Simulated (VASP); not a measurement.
# N (P4_2/mnm) in VASP: settings compared

N is run at these levels: PBE-based screened hybrid with 20 % exact exchange, HSE06; tasks: single point.

Program: VASP 6.6.1. These are calculated values, not measurements. Logs are shortened: lines on timing, memory, paths and dates and some standing lists are left out, and cuts for length are marked.

**1. The cell of the first run**

The structure is tetragonal, space group P4_2/mnm (No. 136). The conventional cell has a = 3.961 Å, b = 3.961 Å, c = 5.133 Å, α = 90.00°, β = 90.00°, γ = 90.00°. Within 1.5 Å of N (site symmetry m2m) lie 1 N at 1.09 Å.

**2. Single point, PBE-based screened hybrid with 20 % exact exchange**

POSCAR

```
N
1.0
    3.9609755119      0.0000000000      0.0000000000
    0.0000000000      3.9609755119      0.0000000000
    0.0000000000      0.0000000000      5.1331776349
N
4
Direct
    0.9024068522      0.9024068522      0.0000000000
    0.5975931478      0.4024068522      0.5000000000
    0.0975931478      0.0975931478      0.0000000000
    0.4024068522      0.5975931478      0.5000000000
```

INCAR.step1

```
SYSTEM = N
PREC = Accurate
ENCUT = 520
EDIFF = 1E-5
ISMEAR = 0
SIGMA = 0.01
LREAL = .False.
LASPH = .True.
NELM = 60
ALGO = Normal
ISIF = 2
LWAVE = .True.
NBANDS = 18
GGA = PE
```

INCAR.step2

```
SYSTEM = N
PREC = Accurate
ENCUT = 520
EDIFF = 1E-7
ISMEAR = 0
SIGMA = 0.01
LREAL = .False.
LASPH = .True.
NELM = 60
ALGO = Normal
ISIF = 2
LWAVE = .False.
LCHARG = .True.
GGA = PE
LHFCALC = .True.
AEXX = 0.2
HFSCREEN = 0.1
PRECFOCK = Normal
LELF = .True.
LVHAR = .True.
NBANDS = 18
ISTART = 1
```

KPOINTS

```
Automatic mesh
0
Gamma
  4 4 2
  0 0 0
```

Potentials or basis: VASP PAW PBE potentials, release 64 (N).

On the command line:

```bash
cat potpaw_PBE.64/N/POTCAR > POTCAR
cp INCAR.step1 INCAR
mpirun -np 1 vasp_std > vasp.out
cp INCAR.step2 INCAR
mpirun -np 1 vasp_std > vasp.out
```

OUTCAR:

```text
SYSTEM = N
   PREC = Accurate
   ENCUT = 520
   EDIFF = 1E-7
   ISMEAR = 0
   LREAL = .False.
   LASPH = .True.
   NELM = 60
   ISIF = 2
   GGA = PE
   LHFCALC = .True.
   AEXX = 0.2
   HFSCREEN = 0.1
   PRECFOCK = Normal
   ISTART = 1

 ion  position               nearest neighbor table
   1  0.902  0.902  0.000-   3 1.09
   2  0.598  0.402  0.500-   4 1.09
   3  0.098  0.098  0.000-   1 1.09
   4  0.402  0.598  0.500-   2 1.09

  LATTYP: Found a simple tetragonal cell.
 ALAT       =     3.9609755119
 C/A-ratio  =     1.2959377354

  Lattice vectors:

 A1 = (   3.9609755119,   0.0000000000,   0.0000000000)
 A2 = (   0.0000000000,   3.9609755119,   0.0000000000)
 A3 = (   0.0000000000,   0.0000000000,   5.1331776349)

Analysis of symmetry for initial positions (statically):
=====================================================================
 Subroutine PRICEL returns:
 Original cell was already a primitive cell.

 Routine SETGRP: Setting up the symmetry group for a
 simple tetragonal supercell.

 Subroutine GETGRP returns: Found 16 space group operations
 (whereof  8 operations were pure point group operations)
 out of a pool of 16 trial point group operations.

The static configuration has the point symmetry D_2h.
 The point group associated with its full space group is D_4h.

Analysis of symmetry for dynamics (positions and initial velocities):
=====================================================================
 Subroutine PRICEL returns:
 Original cell was already a primitive cell.

 Routine SETGRP: Setting up the symmetry group for a
 simple tetragonal supercell.

 Subroutine GETGRP returns: Found 16 space group operations
 (whereof  8 operations were pure point group operations)
 out of a pool of 16 trial point group operations.

The dynamic configuration has the point symmetry D_2h.
 The point group associated with its full space group is D_4h.

 Subroutine INISYM returns: Found 16 space group operations
 (whereof  8 operations are pure point group operations),
 and found     1 'primitive' translations

----------------------------------------------------------------------------------------

                                     Primitive cell

  volume of cell :      80.5361

  direct lattice vectors                    reciprocal lattice vectors
     3.960975512  0.000000000  0.000000000     0.252463060  0.000000000  0.000000000
     0.000000000  3.960975512  0.000000000     0.000000000  0.252463060  0.000000000
     0.000000000  0.000000000  5.133177635     0.000000000  0.000000000  0.194811104

  length of vectors
     3.960975512  3.960975512  5.133177635     0.252463060  0.252463060  0.194811104

  position of ions in fractional coordinates (direct lattice)
     0.902406852  0.902406852  0.000000000
     0.597593148  0.402406852  0.500000000
     0.097593148  0.097593148  0.000000000
     0.402406852  0.597593148  0.500000000

  ion indices of the primitive-cell ions
   primitive index   ion index
                 1           1
                 2           2
                 3           3
                 4           4

----------------------------------------------------------------------------------------

 KPOINTS: Automatic mesh

Automatic generation of k-mesh.
 Grid dimensions read from file:
 generate k-points for:    4    4    2

 Generating k-lattice:

  Cartesian coordinates                     Fractional coordinates (reciprocal lattice)
     0.063115765  0.000000000  0.000000000     0.250000000  0.000000000  0.000000000
     0.000000000  0.063115765  0.000000000     0.000000000  0.250000000  0.000000000
     0.000000000  0.000000000  0.097405552     0.000000000  0.000000000  0.500000000

  Length of vectors
     0.063115765  0.063115765  0.097405552

  Shift w.r.t. Gamma in fractional coordinates (k-lattice)
     0.000000000  0.000000000  0.000000000

 Subroutine IBZKPT returns following result:
 ===========================================

 Found     12 irreducible k-points:

 Following reciprocal coordinates:
            Coordinates               Weight
  0.000000  0.000000  0.000000      1.000000
  0.250000  0.000000  0.000000      4.000000
  0.500000  0.000000  0.000000      2.000000
  0.250000  0.250000  0.000000      4.000000
  0.500000  0.250000  0.000000      4.000000
  0.500000  0.500000  0.000000      1.000000
  0.000000  0.000000  0.500000      1.000000
  0.250000  0.000000  0.500000      4.000000
  0.500000  0.000000  0.500000      2.000000
  0.250000  0.250000  0.500000      4.000000
  0.500000  0.250000  0.500000      4.000000
  0.500000  0.500000  0.500000      1.000000
   k-points           NKPTS =     12   k-points in BZ     NKDIM =     32   number of bands    NBANDS=     18
   number of dos      NEDOS =    301   number of ions     NIONS =      4
   total plane-waves  NPLWV =  36000
   dimension x,y,z NGX =    30 NGY =   30 NGZ =   40
   dimension x,y,z NGXF=    60 NGYF=   60 NGZF=   80
   ions per type =               4
   NGX,Y,Z   is equivalent  to a cutoff of  12.59, 12.59, 12.95 a.u.
   NGXF,Y,Z  is equivalent  to a cutoff of  25.18, 25.18, 25.91 a.u.
 SYSTEM =  N
   PREC   = accura    normal or accurate (medium, high low for compatibility)
   ISTART =      1    job   : 0-new  1-cont  2-samecut
   ICHARG =      0    charge: 1-file 2-atom 10-const
   ISPIN  =      1    spin polarized calculation?
   LNONCOLLINEAR =      F non collinear calculations
   LSORBIT =      F    spin-orbit coupling
   LASPH  =      T    aspherical Exc in radial PAW
   ENCUT  =  520.0 eV  38.22 Ry    6.18 a.u.   7.36  7.36  9.54*2*pi/ulx,y,z
   NELM   =     60;   NELMIN=  2; NELMDL=  0     # of ELM steps
   EDIFF  = 0.1E-06   stopping-criterion for ELM
   LREAL  =      F    real-space projection
   EDIFFG = 0.1E-05   stopping-criterion for IOM
   NSW    =      0    number of steps for IOM
   IBRION =     -1    ionic relax: 0-MD 1-quasi-New 2-CG
   NFREE  =      0    steps in history (QN), initial steepest desc. (CG)
   ISIF   =      2    stress and relaxation
   ISYM   =      3    0-nonsym 1-usesym 2-fastsym
   POTIM  = 0.5000    time-step for ionic-motion
   TEBEG  =    0.0;   TEEND  =   0.0 temperature during run
   PSTRESS=    0.0 pullay stress
   NELECT =      20.0000    total number of electrons
   NUPDOWN=      -1.0000    fix difference up-down
   EMIN   =  10.00;   EMAX   =-10.00  energy-range for DOS
   EFERMI =   0.00;   METHOD = LEGACY
   ISMEAR =     0;   SIGMA  =   0.01  broadening in eV -4-tet -1-fermi 0-gaus
   EFERMI_NEDOS =   21; number of points for ismear=-14 and -15
   IALGO  =     38    algorithm
   IMIX   =      1    mixing-type and parameters
     AMIX     =   0.40;   BMIX     =  1.00
     AMIX_MAG =   1.60;   BMIX_MAG =  1.00
  volume/ion in A,a.u.               =      20.13       135.87
  Fermi-wavevector in a.u.,A,eV,Ry     =   1.029014  1.944555 14.406799  1.058870
  Thomas-Fermi vector in A             =   2.163040
   LORBIT       =      0    0 simple, 1 ext, 2 COOP (PROOUT), +10 PAW based schemes
   GGA     = PE    functional components
   LHFCALC =     T    Hartree Fock is set to
   PRECFOCK=normal    Normal, Fast or Accurate (Low or Medium for compatibility)
   ENCUT4O =  -1.0   cutoff for four orbital integrals eV
   NKREDX  =     1    reduce k-point grid by
   NKREDY  =     1    reduce k-point grid by
   NKREDZ  =     1    reduce k-point grid by
   AEXX    =    0.2000 exact exchange contribution
   HFSCREEN=    0.1000 screening length (either q_TF or 0.3 A-1)
   HFSCREENC=   0.1000 screening length for correlation (either q_TF or 0.3 A-1)
   ENCUTFOCK=  -1.0 apply spherical cutoff to Coloumb kernel
   IVDW    =     0    specifies the selected vdW correction
   LEPSILON=     F    determine dielectric tensor
   LRPA    =     F    only Hartree local field effects (RPA)
 non-spin polarized calculation
 Gauss-broadening in eV      SIGMA  =   0.01
  energy-cutoff  :      520.00
  volume of cell :       80.54
 maximum number of plane-waves:      2212
 NGX is ok and might be reduce to    30

 number of electron      19.9999994 magnetization

 Free energy of the ion-electron system (eV)
  ---------------------------------------------------
  ext. energy  EPLUGINS =         0.00000000
  ---------------------------------------------------
  free energy    TOTEN  =       -40.33358463 eV

  energy without entropy =      -40.33358463  energy(sigma->0) =      -40.33358463

 E-fermi :  -7.2391     XC(G=0):  -5.8199

 val. band max:       -7.3667037420   @ k =   0.5000   0.5000   0.5000
 cond. band min:       1.5628289879   @ k =   0.0000   0.0000   0.0000
 fundamental gap:      8.9295327300
 Fermi energy:        -7.2390789232

 k-point     1 :       0.0000    0.0000    0.0000
  band No.  band energies     occupation
      1     -27.0852      2.00000
      2     -26.9910      2.00000
      3     -10.8821      2.00000
      4     -10.8821      2.00000
      5      -9.3794      2.00000
      6      -8.6261      2.00000
[... 10 lines left out ...]
     17       9.2232      0.00000
     18      13.1230      0.00000

 k-point     2 :       0.2500    0.0000    0.0000
  band No.  band energies     occupation
      1     -27.0628      2.00000
      2     -26.9960      2.00000
      3     -11.0496      2.00000
      4     -11.0452      2.00000
      5      -9.2323      2.00000
      6      -8.9693      2.00000
[... 10 lines left out ...]
     17       9.5947      0.00000
     18      11.3943      0.00000

 k-point     3 :       0.5000    0.0000    0.0000
  band No.  band energies     occupation
      1     -27.0206      2.00000
      2     -27.0206      2.00000
      3     -11.2078      2.00000
      4     -11.2078      2.00000
      5      -8.9164      2.00000
      6      -8.9164      2.00000
[... 160 lines left out ...]
 k-point    11 :       0.5000    0.2500    0.5000
  band No.  band energies     occupation
      1     -27.0116      2.00000
      2     -27.0116      2.00000
      3     -11.2992      2.00000
      4     -11.2992      2.00000
      5      -9.1685      2.00000
      6      -9.1685      2.00000
[... 10 lines left out ...]
     17      10.1490      0.00000
     18      10.1490      0.00000

 k-point    12 :       0.5000    0.5000    0.5000
  band No.  band energies     occupation
      1     -27.0030      2.00000
      2     -27.0030      2.00000
      3     -11.3731      2.00000
      4     -11.3731      2.00000
      5      -9.1549      2.00000
      6      -9.1549      2.00000
[... 10 lines left out ...]
     17       9.6885      0.00000
     18       9.6885      0.00000

------------------------ aborting loop because EDIFF is reached ----------------------------------------

  FORCE on cell =-STRESS in cart. coord.  units (eV):
  Direction    XX          YY          ZZ          XY          YZ          ZX
  --------------------------------------------------------------------------------------
  -------------------------------------------------------------------------------------
  Total        2.2409817      2.2409817      0.3377034      0.0000000      0.0000000      0.0000000
  in kB       44.5818708     44.5818708      6.7182386      0.0000000      0.0000000      0.0000000
  external PRESSURE =      31.9606601 kB  Pullay stress =       0.0000000 kB

 VOLUME and BASIS-vectors are now :
 -----------------------------------------------------------------------------
  energy-cutoff  :      520.00
  volume of cell :       80.54
      direct lattice vectors                 reciprocal lattice vectors
     3.960975512  0.000000000  0.000000000     0.252463060  0.000000000  0.000000000
     0.000000000  3.960975512  0.000000000     0.000000000  0.252463060  0.000000000
     0.000000000  0.000000000  5.133177635     0.000000000  0.000000000  0.194811104

 POSITION                                       TOTAL-FORCE (eV/Angst)
 -----------------------------------------------------------------------------------
      3.57441      3.57441      0.00000        -1.261288     -1.261288     -0.000000
      2.36705      1.59392      2.56659         1.261288     -1.261288     -0.000000
      0.38656      0.38656      0.00000         1.261288      1.261288      0.000000
      1.59392      2.36705      2.56659        -1.261288      1.261288      0.000000
 -----------------------------------------------------------------------------------
    total drift:                               -0.000000     -0.000000     -0.000000

  FREE ENERGIE OF THE ION-ELECTRON SYSTEM (eV)
  ---------------------------------------------------
  free  energy   TOTEN  =       -40.3335846333 eV

  energy  without entropy=      -40.3335846333  energy(sigma->0) =      -40.33358463
```

Run time: 6.5 min. Hardware: 1 thread of AMD EPYC 7R13 (Zen 3), shared host; peak memory 0.25 GiB.

What came out:

```
Free energy            : -40.3336 eV
Pressure               : 3.2 GPa
Largest force          : 1.784 eV/Å
Band gap on the k mesh : 8.93 eV (least direct gap 9.18 eV)
```

Forces on the atoms (eV/Å):
```
N   -1.261 -1.261  0.000
N    1.261 -1.261  0.000
N    1.261  1.261  0.000
N   -1.261  1.261  0.000
```

Stress tensor (GPa, compression positive):
```
4.46 0.00 0.00
0.00 4.46 0.00
0.00 0.00 0.67
```

Caveat: the k points lie up to 0.61 Å⁻¹ apart; the standard files for N, O and F lose accuracy on very short bonds; this functional lacks dispersion, which holds the molecules together, so the pressure and a relaxed volume are unreliable; the PAW data sets were made with another functional, which shifts forces and pressure a little. A k mesh can miss the band edges.

**3. Single point, HSE06**

POSCAR is that of step 2.

INCAR.step1

```
PREC     = Accurate       # precision mode
ENCUT    = 520            # plane-wave cutoff, eV
EDIFF    = 1E-5           # SCF threshold, eV
ISMEAR   = 0              # smearing method
SIGMA    = 0.01           # smearing width, eV
LREAL    = F              # projectors in reciprocal space
LASPH    = T              # aspherical terms in the spheres
NELM     = 80             # most SCF steps
ALGO     = Normal         # electronic algorithm
ISIF     = 2              # what is computed and relaxed
LWAVE    = T              # write WAVECAR
LCHARG   = F              # write CHGCAR
GGA      = PE             # functional
NBANDS   = 18             # bands
```

INCAR.step2

```
PREC     = Accurate       # precision mode
ENCUT    = 520            # plane-wave cutoff, eV
EDIFF    = 1E-6           # SCF threshold, eV
ISMEAR   = 0              # smearing method
SIGMA    = 0.01           # smearing width, eV
LREAL    = F              # projectors in reciprocal space
LASPH    = T              # aspherical terms in the spheres
NELM     = 80             # most SCF steps
ALGO     = Normal         # electronic algorithm
ISIF     = 2              # what is computed and relaxed
LWAVE    = F              # write WAVECAR
LCHARG   = F              # write CHGCAR
GGA      = PE             # functional
LHFCALC  = T              # exact exchange
HFSCREEN = 0.2079         # screening, 1/A
PRECFOCK = Normal       
ISTART   = 1            
NBANDS   = 18             # bands
```

KPOINTS

```
Automatic mesh
0
Gamma
  4 4 2
```

Potentials or basis: VASP PAW PBE potentials, release 64 (N).

On the command line:

```bash
cat potpaw_PBE.64/N/POTCAR > POTCAR
cp INCAR.step1 INCAR
mpirun -np 1 vasp_std > vasp.out
cp INCAR.step2 INCAR
mpirun -np 1 vasp_std > vasp.out
```

It took 5.7 min on 1 thread of AMD EPYC 7R13 (Zen 3), shared host; peak memory 0.25 GiB.

The run converged. Its results:

```yaml
Free_energy: -40.8631 eV
Pressure: 2.7 GPa
Largest_force: 1.474 eV/Å
Band_gap_on_the_k_mesh: 9.06 eV (least direct gap 9.31 eV)
```

Forces in eV/Å, atoms in the order of the input:
```
N   -1.042 -1.042  0.000
N    1.042 -1.042  0.000
N    1.042  1.042  0.000
N   -1.042  1.042  0.000
```

Stress tensor (GPa, compression positive):
```
3.78 0.00 0.00
0.00 3.78 0.00
0.00 0.00 0.62
```

Levels at points of the mesh, in eV from the valence-band top:
```csv
k point,band 7,band 8,band 9,band 10,band 11,band 12,band 13,band 14
"(0.00, 0.00, 0.00)",-1.19,-1.19,-1.05,-0.26,9.06,10.31,10.78,10.78
"(0.50, 0.00, 0.00)",-1.46,-1.46,-0.27,-0.27,10.46,10.46,10.49,10.49
"(0.50, 0.50, 0.00)",-1.39,-1.39,-0.06,-0.06,10.13,10.13,11.55,11.55
"(0.00, 0.00, 0.50)",-1.21,-1.21,-0.43,-0.43,9.63,9.63,10.76,10.76
"(0.50, 0.00, 0.50)",-1.18,-1.18,-0.37,-0.37,9.93,9.93,10.92,10.92
"(0.50, 0.50, 0.50)",-1.46,-1.46,0.00,0.00,10.20,10.20,11.55,11.55
```

Caveat: the k points lie up to 0.61 Å⁻¹ apart; the standard files for N, O and F lose accuracy on very short bonds; this functional lacks dispersion, which holds the molecules together, so the pressure and a relaxed volume are unreliable; the PAW data sets were made with another functional, which shifts forces and pressure a little. A k mesh can miss the band edges.
